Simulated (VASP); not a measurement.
# Gd (Im-3m) in VASP: further runs

Gd is run at these levels: PBEsol; tasks: single point.

All numbers are computed with VASP 6.6.1; they aren't measurements. Logs are shortened: lines on timing, memory, paths and dates and some standing lists are left out, and cuts for length are marked.

**1. The cell of the first run**

The structure is cubic, space group Im-3m (No. 229). The conventional cell has a = 3.967 Å, b = 3.967 Å, c = 3.967 Å, α = 90.00°, β = 90.00°, γ = 90.00°. Within 4.5 Å of Gd (site symmetry m-3m) lie 14 Gd at 3.44 to 3.97 Å.

This isn't the form of Gd at room conditions, which is hcp.

**2. Single point, PBEsol, collinear spin, ferromagnetic start (31.22 Å³/atom)**

INCAR reads:

```
SYSTEM = Gd
PREC = Accurate
ENCUT = 520
EDIFF = 1E-6
ISMEAR = -1
SIGMA = 0.05
LREAL = .False.
LASPH = .True.
NELM = 150
ALGO = Normal
ISIF = 2
LWAVE = .False.
LCHARG = .True.
ISPIN = 2
MAGMOM = 7
LORBIT = 11
LMAXMIX = 6
GGA = PS
LELF = .True.
LVHAR = .True.
NBANDS = 19
```

KPOINTS reads:

```
regular mesh
0
Gamma
  9 9 9
  0 0 0
```

POSCAR reads:

```
Gd
1.0
   -1.9836618701      1.9836618701      1.9836618701
    1.9836618701     -1.9836618701      1.9836618701
    1.9836618701      1.9836618701     -1.9836618701
Gd
1
Direct
    0.0000000000      0.0000000000      0.0000000000
```

Potentials or basis: VASP PAW PBE potentials, release 64 (Gd).

On the command line:

```bash
cat potpaw_PBE.64/Gd/POTCAR > POTCAR
mpirun -np 1 vasp_std > vasp.out
```

OUTCAR:

```text
SYSTEM = Gd
   PREC = Accurate
   ENCUT = 520
   EDIFF = 1E-6
   ISMEAR = -1
   LREAL = .False.
   LASPH = .True.
   NELM = 150
   ISIF = 2
   ISPIN = 2
   LORBIT = 11
   GGA = PS

 ion  position               nearest neighbor table
   1  0.000  0.000  0.000-

  LATTYP: Found a body centered cubic cell.
 ALAT       =     3.9673237402

  Lattice vectors:

 A1 = (  -1.9836618701,   1.9836618701,   1.9836618701)
 A2 = (   1.9836618701,  -1.9836618701,   1.9836618701)
 A3 = (   1.9836618701,   1.9836618701,  -1.9836618701)

Analysis of symmetry for initial positions (statically):
=====================================================================
 Subroutine PRICEL returns:
 Original cell was already a primitive cell.

 Routine SETGRP: Setting up the symmetry group for a
 body centered cubic supercell.

 Subroutine GETGRP returns: Found 48 space group operations
 (whereof 48 operations were pure point group operations)
 out of a pool of 48 trial point group operations.

The static configuration has the point symmetry O_h .

Analysis of symmetry for dynamics (positions and initial velocities):
=====================================================================
 Subroutine PRICEL returns:
 Original cell was already a primitive cell.

 Routine SETGRP: Setting up the symmetry group for a
 body centered cubic supercell.

 Subroutine GETGRP returns: Found 48 space group operations
 (whereof 48 operations were pure point group operations)
 out of a pool of 48 trial point group operations.

The dynamic configuration has the point symmetry O_h .

Analysis of structural, dynamic, and magnetic symmetry:
=====================================================================
 Subroutine PRICEL returns:
 Original cell was already a primitive cell.

 Routine SETGRP: Setting up the symmetry group for a
 body centered cubic supercell.

 Subroutine GETGRP returns: Found 48 space group operations
 (whereof 48 operations were pure point group operations)
 out of a pool of 48 trial point group operations.

The overall configuration has the point symmetry O_h .

 Subroutine INISYM returns: Found 48 space group operations
 (whereof 48 operations are pure point group operations),
 and found     1 'primitive' translations

----------------------------------------------------------------------------------------

                                     Primitive cell

  volume of cell :      31.2222

  direct lattice vectors                    reciprocal lattice vectors
    -1.983661870  1.983661870  1.983661870     0.000000000  0.252059087  0.252059087
     1.983661870 -1.983661870  1.983661870     0.252059087  0.000000000  0.252059087
     1.983661870  1.983661870 -1.983661870     0.252059087  0.252059087  0.000000000

  length of vectors
     3.435803144  3.435803144  3.435803144     0.356465379  0.356465379  0.356465379

  position of ions in fractional coordinates (direct lattice)
     0.000000000  0.000000000  0.000000000

  ion indices of the primitive-cell ions
   primitive index   ion index
                 1           1

----------------------------------------------------------------------------------------

 KPOINTS: regular mesh

Automatic generation of k-mesh.
 Grid dimensions read from file:
 generate k-points for:    9    9    9

 Generating k-lattice:

  Cartesian coordinates                     Fractional coordinates (reciprocal lattice)
     0.000000000  0.028006565  0.028006565     0.111111111  0.000000000  0.000000000
     0.028006565  0.000000000  0.028006565     0.000000000  0.111111111  0.000000000
     0.028006565  0.028006565  0.000000000     0.000000000  0.000000000  0.111111111

  Length of vectors
     0.039607264  0.039607264  0.039607264

  Shift w.r.t. Gamma in fractional coordinates (k-lattice)
     0.000000000  0.000000000  0.000000000

 Subroutine IBZKPT returns following result:
 ===========================================

 Found     35 irreducible k-points:

 Following reciprocal coordinates:
            Coordinates               Weight
  0.000000  0.000000  0.000000      1.000000
  0.111111  0.000000  0.000000     12.000000
  0.222222  0.000000  0.000000     12.000000
  0.333333  0.000000  0.000000     12.000000
  0.444444  0.000000  0.000000     12.000000
  0.111111  0.111111  0.000000     24.000000
[... 16 lines left out ...]
 -0.333333  0.444444  0.111111     48.000000
 -0.444444 -0.444444  0.111111     24.000000
 [... further k-points ...]
   k-points           NKPTS =     35   k-points in BZ     NKDIM =     35   number of bands    NBANDS=     19
   number of dos      NEDOS =    301   number of ions     NIONS =      1
   total plane-waves  NPLWV =  21952
   dimension x,y,z NGX =    28 NGY =   28 NGZ =   28
   dimension x,y,z NGXF=    56 NGYF=   56 NGZF=   56
   ions per type =               1
   NGX,Y,Z   is equivalent  to a cutoff of  13.55, 13.55, 13.55 a.u.
   NGXF,Y,Z  is equivalent  to a cutoff of  27.10, 27.10, 27.10 a.u.
 SYSTEM =  Gd
   PREC   = accura    normal or accurate (medium, high low for compatibility)
   ISTART =      0    job   : 0-new  1-cont  2-samecut
   ICHARG =      2    charge: 1-file 2-atom 10-const
   ISPIN  =      2    spin polarized calculation?
   LNONCOLLINEAR =      F non collinear calculations
   LSORBIT =      F    spin-orbit coupling
   LASPH  =      T    aspherical Exc in radial PAW
   ENCUT  =  520.0 eV  38.22 Ry    6.18 a.u.   6.39  6.39  6.39*2*pi/ulx,y,z
   NELM   =    150;   NELMIN=  2; NELMDL= -5     # of ELM steps
   EDIFF  = 0.1E-05   stopping-criterion for ELM
   LREAL  =      F    real-space projection
   EDIFFG = 0.1E-04   stopping-criterion for IOM
   NSW    =      0    number of steps for IOM
   IBRION =     -1    ionic relax: 0-MD 1-quasi-New 2-CG
   NFREE  =      0    steps in history (QN), initial steepest desc. (CG)
   ISIF   =      2    stress and relaxation
   ISYM   =      2    0-nonsym 1-usesym 2-fastsym
   POTIM  = 0.5000    time-step for ionic-motion
   TEBEG  =    0.0;   TEEND  =   0.0 temperature during run
   PSTRESS=    0.0 pullay stress
   NELECT =      18.0000    total number of electrons
   NUPDOWN=      -1.0000    fix difference up-down
   EMIN   =  10.00;   EMAX   =-10.00  energy-range for DOS
   EFERMI =   0.00;   METHOD = LEGACY
   ISMEAR =    -1;   SIGMA  =   0.05  broadening in eV -4-tet -1-fermi 0-gaus
   EFERMI_NEDOS =   21; number of points for ismear=-14 and -15
   IALGO  =     38    algorithm
   IMIX   =      4    mixing-type and parameters
     AMIX     =   0.40;   BMIX     =  1.00
     AMIX_MAG =   1.60;   BMIX_MAG =  1.00
  volume/ion in A,a.u.               =      31.22       210.70
  Fermi-wavevector in a.u.,A,eV,Ry     =   1.362526  2.574800 25.258892  1.856476
  Thomas-Fermi vector in A             =   2.489008
   LORBIT       =     11    0 simple, 1 ext, 2 COOP (PROOUT), +10 PAW based schemes
   GGA     = PS    functional components
   LHFCALC =     F    Hartree Fock is set to
   AEXX    =    0.0000 exact exchange contribution
   IVDW    =     0    specifies the selected vdW correction
   LEPSILON=     F    determine dielectric tensor
   LRPA    =     F    only Hartree local field effects (RPA)
 spin polarized calculation
  energy-cutoff  :      520.00
  volume of cell :       31.22
 maximum number of plane-waves:       887
 NGX is ok and might be reduce to    28

 number of electron      17.9999994 magnetization       7.5842451

 Free energy of the ion-electron system (eV)
  ---------------------------------------------------
  ext. energy  EPLUGINS =         0.00000000
  ---------------------------------------------------
  free energy    TOTEN  =       -11.95844877 eV

  energy without entropy =      -11.94509513  energy(sigma->0) =      -11.95177195

 E-fermi :   3.1274     XC(G=0): -10.3741

 val. band max:        3.0910112161   @ k =   0.3333   0.0000   0.0000
 cond. band min:       3.1278202134   @ k =  -0.4444   0.4444   0.2222
 fundamental gap:      0.0368089973
 Fermi energy:         3.1273940958

 spin component 1

 k-point     1 :       0.0000    0.0000    0.0000
  band No.  band energies     occupation
      1     -42.0508      1.00000
      2     -19.0170      1.00000
      3     -19.0170      1.00000
      4     -19.0170      1.00000
      5      -2.0453      1.00000
      6      -1.6496      1.00000
[... 11 lines left out ...]
     18      13.8252      0.00000
     19      13.8252      0.00000

 k-point     2 :       0.1111    0.0000    0.0000
  band No.  band energies     occupation
      1     -42.0407      1.00000
      2     -19.1237      1.00000
      3     -19.0497      1.00000
      4     -19.0176      1.00000
      5      -1.6732      1.00000
      6      -1.6446      1.00000
[... 476 lines left out ...]
 k-point    24 :      -0.4444   -0.4444    0.1111
  band No.  band energies     occupation
      1     -41.9480      1.00000
      2     -19.7761      1.00000
      3     -19.4187      1.00000
      4     -19.1523      1.00000
      5      -1.6299      1.00000
      6      -1.6160      1.00000
[... 11 lines left out ...]
     18      11.3239      0.00000
     19      13.8292      0.00000

 [... further k-points ...]

 spin component 2

 k-point     1 :       0.0000    0.0000    0.0000
  band No.  band energies     occupation
      1     -38.8404      1.00000
      2     -16.5891      1.00000
      3     -16.5891      1.00000
      4     -16.5891      1.00000
      5      -1.1665      1.00000
      6       3.5170      0.00041
[... 11 lines left out ...]
     18      14.7692      0.00000
     19      14.7692      0.00000

 k-point     2 :       0.1111    0.0000    0.0000
  band No.  band energies     occupation
      1     -38.8278      1.00000
      2     -16.7197      1.00000
      3     -16.6276      1.00000
      4     -16.5903      1.00000
      5      -0.7742      1.00000
      6       3.4920      0.00068
[... 476 lines left out ...]
 k-point    24 :      -0.4444   -0.4444    0.1111
  band No.  band energies     occupation
      1     -38.7125      1.00000
      2     -17.4990      1.00000
      3     -17.0658      1.00000
      4     -16.7513      1.00000
      5       2.2716      1.00000
      6       3.4186      0.00295
[... 11 lines left out ...]
     18      12.7840      0.00000
     19      15.1352      0.00000

 [... further k-points ...]

------------------------ aborting loop because EDIFF is reached ----------------------------------------

  FORCE on cell =-STRESS in cart. coord.  units (eV):
  Direction    XX          YY          ZZ          XY          YZ          ZX
  --------------------------------------------------------------------------------------
  -------------------------------------------------------------------------------------
  Total       -0.0768459     -0.0768459     -0.0768459     -0.0000000     -0.0000000      0.0000000
  in kB       -3.9433794     -3.9433794     -3.9433794     -0.0000000     -0.0000000      0.0000000
  external PRESSURE =      -3.9433794 kB  Pullay stress =       0.0000000 kB

 VOLUME and BASIS-vectors are now :
 -----------------------------------------------------------------------------
  energy-cutoff  :      520.00
  volume of cell :       31.22
      direct lattice vectors                 reciprocal lattice vectors
    -1.983661870  1.983661870  1.983661870     0.000000000  0.252059087  0.252059087
     1.983661870 -1.983661870  1.983661870     0.252059087  0.000000000  0.252059087
     1.983661870  1.983661870 -1.983661870     0.252059087  0.252059087  0.000000000

 POSITION                                       TOTAL-FORCE (eV/Angst)
 -----------------------------------------------------------------------------------
      0.00000      0.00000      0.00000        -0.000000      0.000000      0.000000
 -----------------------------------------------------------------------------------
    total drift:                               -0.000000     -0.000000     -0.000000

  FREE ENERGIE OF THE ION-ELECTRON SYSTEM (eV)
  ---------------------------------------------------
  free  energy   TOTEN  =       -11.9584487702 eV

  energy  without entropy=      -11.9450951299  energy(sigma->0) =      -11.95177195

 total charge

# of ion       s       p       d       f       tot
--------------------------------------------------
    1        2.074   5.539   0.617   6.978  15.209

 magnetization (x)

# of ion       s       p       d       f       tot
--------------------------------------------------
    1        0.003  -0.049   0.237   6.813   7.004
```

It took 99 s on 1 thread of Intel Xeon Platinum 8488C (Sapphire Rapids), shared host; peak memory 0.2 GiB.

Results:

```
Free energy                                           : -11.9584 eV
Pressure                                              : -0.4 GPa
Net moment                                            : 7.58 μB per cell
Site moments                                          : Gd +7.00 μB
Valence electrons inside the program's atomic spheres : Gd 15.21
```

Caveat: the PAW data sets were made with another functional, which shifts forces and pressure a little; spin-orbit coupling is left out, which moves the levels of the heavy elements; semilocal functionals describe open f shells poorly, which spoils levels, moments and volumes. The state reached can hang on the start; a lower one may exist.

**3. Single point, PBEsol, collinear spin, ferromagnetic start (31.89 Å³/atom)**

This run uses another cell than the first one, of 31.89 Å³/atom.

INCAR reads:

```
PREC     = Accurate       # precision mode
ENCUT    = 520            # plane-wave cutoff, eV
EDIFF    = 1E-7           # SCF threshold, eV
ISMEAR   = -1             # smearing method
SIGMA    = 0.05           # smearing width, eV
LREAL    = F              # projectors in reciprocal space
LASPH    = T              # aspherical terms in the spheres
NELM     = 150            # most SCF steps
ALGO     = Normal         # electronic algorithm
ISIF     = 2              # what is computed and relaxed
LWAVE    = F              # write WAVECAR
LCHARG   = T              # write CHGCAR
ISPIN    = 2              # spin polarisation
MAGMOM   = 7              # initial moments
LORBIT   = 11             # projections on sites
LMAXMIX  = 6              # l up to which the mixer works
GGA      = PS             # functional
LELF     = T              # ELF
LVHAR    = T            
NBANDS   = 19             # bands
```

KPOINTS reads:

```
regular mesh
0
Gamma
  9 9 9
```

POSCAR reads:

```
Gd
1.0
   -1.9976317802      1.9976317802      1.9976317802
    1.9976317802     -1.9976317802      1.9976317802
    1.9976317802      1.9976317802     -1.9976317802
Gd
1
Direct
    0.0000000000      0.0000000000      0.0000000000
```

Potentials or basis: VASP PAW PBE potentials, release 64 (Gd).

On the command line:

```bash
cat potpaw_PBE.64/Gd/POTCAR > POTCAR
mpirun -np 1 vasp_std > vasp.out
```

Wall time 96 s (1 thread of Intel Xeon Platinum 8488C (Sapphire Rapids), shared host); peak memory 0.18 GiB.

Results (log left out):

| Property | Result |
| --- | --- |
| Free energy | -11.9558 eV |
| Pressure | -1.0 GPa |
| Net moment | 7.59 μB per cell |
| Site moments | Gd +7.00 μB |
| Valence electrons inside the program's atomic spheres | Gd 15.20 |

Levels at points of the mesh, in eV from the Fermi level:
Spin up:
```csv
k point,band 9,band 10,band 11,band 12,band 13,band 14,band 15,band 16,band 17,band 18
"(0.00, 0.00, 0.00)",-4.66,-4.66,-4.66,-4.63,1.30,1.30,1.30,3.63,3.63,10.60
```
Spin down:
| k point | band 3 | band 4 | band 5 | band 6 | band 7 | band 8 |
| --- | --- | --- | --- | --- | --- | --- |
| (0.00, 0.00, 0.00) | -19.77 | -19.77 | -4.27 | 0.37 | 0.37 | 0.37 |

Caveat: the PAW data sets were made with another functional, which shifts forces and pressure a little; spin-orbit coupling is left out, which moves the levels of the heavy elements; semilocal functionals describe open f shells poorly, which spoils levels, moments and volumes.
